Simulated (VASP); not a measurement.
# Tb (Fm-3m) in VASP: single point with PBE

Aim: the single point of Tb with PBE.

Everything below comes from runs of VASP 6.6.1. Logs are shortened: lines on timing, memory, paths and dates and some standing lists are left out, and cuts for length are marked.

## (1) The cell of the first run

It takes space group Fm-3m (No. 225, cubic). Conventional cell: a = 5.139 Å, b = 5.139 Å, c = 5.139 Å, α = 90.00°, β = 90.00°, γ = 90.00°. Tb (site symmetry m-3m) has 12 Tb at 3.63 Å within 4.8 Å.

This isn't the form of Tb at room conditions, which is hcp.

## (2) Single point, PBE, collinear spin, ferromagnetic start (33.92 Å³/atom)

File INCAR:

```
SYSTEM = Tb
PREC     = Accurate       ! precision mode
ENCUT    = 690            ! plane-wave cutoff, eV
EDIFF    = 1E-6           ! SCF threshold, eV
ISMEAR   = -1             ! smearing method
SIGMA    = 0.05           ! smearing width, eV
LREAL    = .False.        ! projectors in reciprocal space
LASPH    = .True.         ! aspherical terms in the spheres
NELM     = 300            ! most SCF steps
ALGO     = All            ! electronic algorithm
ISIF     = 2              ! what is computed and relaxed
LWAVE    = .False.        ! write WAVECAR
LCHARG   = .False.        ! write CHGCAR
ISPIN    = 2              ! spin polarisation
MAGMOM   = 6              ! initial moments
LORBIT   = 11             ! projections on sites
LMAXMIX  = 6              ! l up to which the mixer works
GGA      = PE             ! functional
NBANDS   = 20             ! bands
GGA_COMPAT= .False.      
ISEARCH  = 1            
KPAR     = 4
```

File KPOINTS:

```
regular mesh
0
Gamma
  9 9 9
  0 0 0
```

File POSCAR:

```
Tb
1.0
    0.0000000000      2.5693887180      2.5693887180
    2.5693887180      0.0000000000      2.5693887180
    2.5693887180      2.5693887180      0.0000000000
Tb
1
Direct
    0.0000000000      0.0000000000      0.0000000000
```

Potentials or basis: VASP PAW PBE potentials, release 64 (Tb).

The run is started by

```console
cat potpaw_PBE.64/Tb/POTCAR > POTCAR
mpirun -np 4 vasp_std > vasp.out
```

OUTCAR:

```text
SYSTEM = Tb
   PREC = Accurate
   ENCUT = 690
   EDIFF = 1E-6
   ISMEAR = -1
   LREAL = .False.
   LASPH = .True.
   NELM = 300
   ISIF = 2
   ISPIN = 2
   LORBIT = 11
   GGA = PE

 ion  position               nearest neighbor table
   1  0.000  0.000  0.000-

  LATTYP: Found a face centered cubic cell.
 ALAT       =     5.1387774360

  Lattice vectors:

 A1 = (   0.0000000000,   2.5693887180,   2.5693887180)
 A2 = (   2.5693887180,   0.0000000000,   2.5693887180)
 A3 = (   2.5693887180,   2.5693887180,   0.0000000000)

Analysis of symmetry for initial positions (statically):
=====================================================================
 Subroutine PRICEL returns:
 Original cell was already a primitive cell.

 Routine SETGRP: Setting up the symmetry group for a
 face centered cubic supercell.

 Subroutine GETGRP returns: Found 48 space group operations
 (whereof 48 operations were pure point group operations)
 out of a pool of 48 trial point group operations.

The static configuration has the point symmetry O_h .

Analysis of symmetry for dynamics (positions and initial velocities):
=====================================================================
 Subroutine PRICEL returns:
 Original cell was already a primitive cell.

 Routine SETGRP: Setting up the symmetry group for a
 face centered cubic supercell.

 Subroutine GETGRP returns: Found 48 space group operations
 (whereof 48 operations were pure point group operations)
 out of a pool of 48 trial point group operations.

The dynamic configuration has the point symmetry O_h .

Analysis of structural, dynamic, and magnetic symmetry:
=====================================================================
 Subroutine PRICEL returns:
 Original cell was already a primitive cell.

 Routine SETGRP: Setting up the symmetry group for a
 face centered cubic supercell.

 Subroutine GETGRP returns: Found 48 space group operations
 (whereof 48 operations were pure point group operations)
 out of a pool of 48 trial point group operations.

The overall configuration has the point symmetry O_h .

 Subroutine INISYM returns: Found 48 space group operations
 (whereof 48 operations are pure point group operations),
 and found     1 'primitive' translations

----------------------------------------------------------------------------------------

                                     Primitive cell

  volume of cell :      33.9250

  direct lattice vectors                    reciprocal lattice vectors
     0.000000000  2.569388718  2.569388718    -0.194598815  0.194598815  0.194598815
     2.569388718  0.000000000  2.569388718     0.194598815 -0.194598815  0.194598815
     2.569388718  2.569388718  0.000000000     0.194598815  0.194598815 -0.194598815

  length of vectors
     3.633664372  3.633664372  3.633664372     0.337055035  0.337055035  0.337055035

  position of ions in fractional coordinates (direct lattice)
     0.000000000  0.000000000  0.000000000

  ion indices of the primitive-cell ions
   primitive index   ion index
                 1           1

----------------------------------------------------------------------------------------

 KPOINTS: regular mesh

Automatic generation of k-mesh.
 Grid dimensions read from file:
 generate k-points for:    9    9    9

 Generating k-lattice:

  Cartesian coordinates                     Fractional coordinates (reciprocal lattice)
    -0.021622091  0.021622091  0.021622091     0.111111111  0.000000000  0.000000000
     0.021622091 -0.021622091  0.021622091     0.000000000  0.111111111  0.000000000
     0.021622091  0.021622091 -0.021622091     0.000000000  0.000000000  0.111111111

  Length of vectors
     0.037450559  0.037450559  0.037450559

  Shift w.r.t. Gamma in fractional coordinates (k-lattice)
     0.000000000  0.000000000  0.000000000

 Subroutine IBZKPT returns following result:
 ===========================================

 Found     35 irreducible k-points:

 Following reciprocal coordinates:
            Coordinates               Weight
  0.000000  0.000000  0.000000      1.000000
  0.111111  0.000000  0.000000      8.000000
  0.222222  0.000000  0.000000      8.000000
  0.333333  0.000000  0.000000      8.000000
  0.444444  0.000000  0.000000      8.000000
  0.111111  0.111111  0.000000      6.000000
[... 16 lines left out ...]
 -0.333333  0.333333  0.000000     12.000000
  0.444444  0.444444  0.000000      6.000000
 [... further k-points ...]
   k-points           NKPTS =     35   k-points in BZ     NKDIM =     35   number of bands    NBANDS=     20
   number of dos      NEDOS =    301   number of ions     NIONS =      1
   total plane-waves  NPLWV =  32768
   dimension x,y,z NGX =    32 NGY =   32 NGZ =   32
   dimension x,y,z NGXF=    64 NGYF=   64 NGZF=   64
   ions per type =               1
   NGX,Y,Z   is equivalent  to a cutoff of  14.64, 14.64, 14.64 a.u.
   NGXF,Y,Z  is equivalent  to a cutoff of  29.28, 29.28, 29.28 a.u.
 SYSTEM =  Tb
   PREC   = accura    normal or accurate (medium, high low for compatibility)
   ISTART =      0    job   : 0-new  1-cont  2-samecut
   ICHARG =      2    charge: 1-file 2-atom 10-const
   ISPIN  =      2    spin polarized calculation?
   LNONCOLLINEAR =      F non collinear calculations
   LSORBIT =      F    spin-orbit coupling
   LASPH  =      T    aspherical Exc in radial PAW
   ENCUT  =  690.0 eV  50.71 Ry    7.12 a.u.   7.78  7.78  7.78*2*pi/ulx,y,z
   NELM   =    300;   NELMIN=  2; NELMDL= -5     # of ELM steps
   EDIFF  = 0.1E-05   stopping-criterion for ELM
   LREAL  =      F    real-space projection
   EDIFFG = 0.1E-04   stopping-criterion for IOM
   NSW    =      0    number of steps for IOM
   IBRION =     -1    ionic relax: 0-MD 1-quasi-New 2-CG
   NFREE  =      0    steps in history (QN), initial steepest desc. (CG)
   ISIF   =      2    stress and relaxation
   ISYM   =      2    0-nonsym 1-usesym 2-fastsym
   POTIM  = 0.5000    time-step for ionic-motion
   TEBEG  =    0.0;   TEEND  =   0.0 temperature during run
   PSTRESS=    0.0 pullay stress
   NELECT =      19.0000    total number of electrons
   NUPDOWN=      -1.0000    fix difference up-down
   EMIN   =  10.00;   EMAX   =-10.00  energy-range for DOS
   EFERMI =   0.00;   METHOD = LEGACY
   ISMEAR =    -1;   SIGMA  =   0.05  broadening in eV -4-tet -1-fermi 0-gaus
   EFERMI_NEDOS =   21; number of points for ismear=-14 and -15
   IALGO  =     58    algorithm
   IMIX   =      4    mixing-type and parameters
     AMIX     =   0.40;   BMIX     =  1.00
     AMIX_MAG =   1.60;   BMIX_MAG =  1.00
  volume/ion in A,a.u.               =      33.92       228.94
  Fermi-wavevector in a.u.,A,eV,Ry     =   1.349438  2.550068 24.775971  1.820983
  Thomas-Fermi vector in A             =   2.477025
   LORBIT       =     11    0 simple, 1 ext, 2 COOP (PROOUT), +10 PAW based schemes
   GGA     = PE    functional components
   LHFCALC =     F    Hartree Fock is set to
   AEXX    =    0.0000 exact exchange contribution
   IVDW    =     0    specifies the selected vdW correction
   LEPSILON=     F    determine dielectric tensor
   LRPA    =     F    only Hartree local field effects (RPA)
 spin polarized calculation
  energy-cutoff  :      690.00
  volume of cell :       33.92
 maximum number of plane-waves:      1411
   NGX = 15   NGY = 15   NGZ = 15

 number of electron      19.0000003 magnetization       5.8803169

 Free energy of the ion-electron system (eV)
  ---------------------------------------------------
  ext. energy  EPLUGINS =         0.00000000
  ---------------------------------------------------
  free energy    TOTEN  =        -9.54842660 eV

  energy without entropy =       -9.50562037  energy(sigma->0) =       -9.52702349

 E-fermi :   2.6736     XC(G=0):  -9.8415

 val. band max:        2.6732138985   @ k =  -0.3333   0.1111   0.0000
 cond. band min:       2.6848654185   @ k =   0.4444   0.0000   0.0000
 fundamental gap:      0.0116515200
 Fermi energy:         2.6736370938

 spin component 1

 k-point     1 :       0.0000    0.0000    0.0000
  band No.  band energies     occupation
      1     -43.4939      1.00000
      2     -19.8139      1.00000
      3     -19.8139      1.00000
      4     -19.8139      1.00000
      5      -2.2214      1.00000
      6      -1.4830      1.00000
[... 12 lines left out ...]
     19      15.1511      0.00000
     20      15.1512      0.00000

 k-point     2 :       0.1111    0.0000    0.0000
  band No.  band energies     occupation
      1     -43.4883      1.00000
      2     -19.8869      1.00000
      3     -19.8233      1.00000
      4     -19.8233      1.00000
      5      -1.9059      1.00000
      6      -1.4860      1.00000
[... 498 lines left out ...]
 k-point    24 :       0.4444    0.4444    0.0000
  band No.  band energies     occupation
      1     -43.4328      1.00000
      2     -20.3524      1.00000
      3     -20.0207      1.00000
      4     -20.0207      1.00000
      5      -1.5197      1.00000
      6      -1.5028      1.00000
[... 12 lines left out ...]
     19      11.2839      0.00000
     20      12.0329      0.00000

 [... further k-points ...]

 spin component 2

 k-point     1 :       0.0000    0.0000    0.0000
  band No.  band energies     occupation
      1     -40.9224      1.00000
      2     -17.9220      1.00000
      3     -17.9220      1.00000
      4     -17.9219      1.00000
      5      -1.8784      1.00000
      6       2.2874      0.99956
[... 12 lines left out ...]
     19      15.4890      0.00000
     20      15.4892      0.00000

 k-point     2 :       0.1111    0.0000    0.0000
  band No.  band energies     occupation
      1     -40.9156      1.00000
      2     -18.0114      1.00000
      3     -17.9330      1.00000
      4     -17.9330      1.00000
      5      -1.5494      1.00000
      6       2.2852      0.99958
[... 498 lines left out ...]
 k-point    24 :       0.4444    0.4444    0.0000
  band No.  band energies     occupation
      1     -40.8464      1.00000
      2     -18.5716      1.00000
      3     -18.1686      1.00000
      4     -18.1686      1.00000
      5       1.1592      1.00000
      6       2.1758      0.99995
[... 12 lines left out ...]
     19      11.9340      0.00000
     20      12.9353      0.00000

 [... further k-points ...]

------------------------ aborting loop because EDIFF is reached ----------------------------------------

  FORCE on cell =-STRESS in cart. coord.  units (eV):
  Direction    XX          YY          ZZ          XY          YZ          ZX
  --------------------------------------------------------------------------------------
  -------------------------------------------------------------------------------------
  Total       -0.2976553     -0.2976553     -0.2976553      0.0000000      0.0000000      0.0000000
  in kB      -14.0573939    -14.0573939    -14.0573939      0.0000000      0.0000000      0.0000000
  external PRESSURE =     -14.0573939 kB  Pullay stress =       0.0000000 kB

 VOLUME and BASIS-vectors are now :
 -----------------------------------------------------------------------------
  energy-cutoff  :      690.00
  volume of cell :       33.92
      direct lattice vectors                 reciprocal lattice vectors
     0.000000000  2.569388718  2.569388718    -0.194598815  0.194598815  0.194598815
     2.569388718  0.000000000  2.569388718     0.194598815 -0.194598815  0.194598815
     2.569388718  2.569388718  0.000000000     0.194598815  0.194598815 -0.194598815

 POSITION                                       TOTAL-FORCE (eV/Angst)
 -----------------------------------------------------------------------------------
      0.00000      0.00000      0.00000        -0.000000     -0.000000     -0.000000
 -----------------------------------------------------------------------------------
    total drift:                                0.000000      0.000000      0.000000

  FREE ENERGIE OF THE ION-ELECTRON SYSTEM (eV)
  ---------------------------------------------------
  free  energy   TOTEN  =        -9.5484265977 eV

  energy  without entropy=       -9.5056222629  energy(sigma->0) =       -9.52702443

 total charge

# of ion       s       p       d       f       tot
--------------------------------------------------
    1        2.084   5.599   0.481   8.135  16.299

 magnetization (x)

# of ion       s       p       d       f       tot
--------------------------------------------------
    1        0.001  -0.050   0.071   5.663   5.685
```

Run time: 96 s. Hardware: 4 MPI ranks of Intel Xeon Platinum 8275CL at 3.00GHz (Skylake/Cascade Lake), shared host; peak memory 0.29 GiB.

Results:

```yaml
Free_energy: -9.5484 eV
Pressure: -1.4 GPa
Net_moment: 5.88 μB per cell
Site_moments: Tb +5.68 μB
Valence_electrons_inside_the_program's_atomic_spheres: Tb 16.30
```

Levels at points of the mesh, in eV from the Fermi level:
Spin up:
```
           k point  band 8  band 9  band 10  band 11  band 12  band 13  band 14  band 15  band 16  band 17
(0.00, 0.00, 0.00)   -4.16   -4.09    -4.09    -4.09    -3.42     1.79     1.79     1.79     3.84     3.84
```
Spin down:
```tsv
k point	band 3	band 4	band 5	band 6	band 7	band 8	band 9	band 10	band 11	band 12
(0.00, 0.00, 0.00)	-20.60	-20.60	-4.55	-0.39	0.13	0.13	0.13	0.84	0.84	0.84
```

Caveat: the magnetic or orbital state may not be the lowest; spin-orbit coupling is left out, which moves the levels of the heavy elements; semilocal functionals describe open f shells poorly, which spoils levels, moments and volumes. The state reached can hang on the start; a lower one may exist.
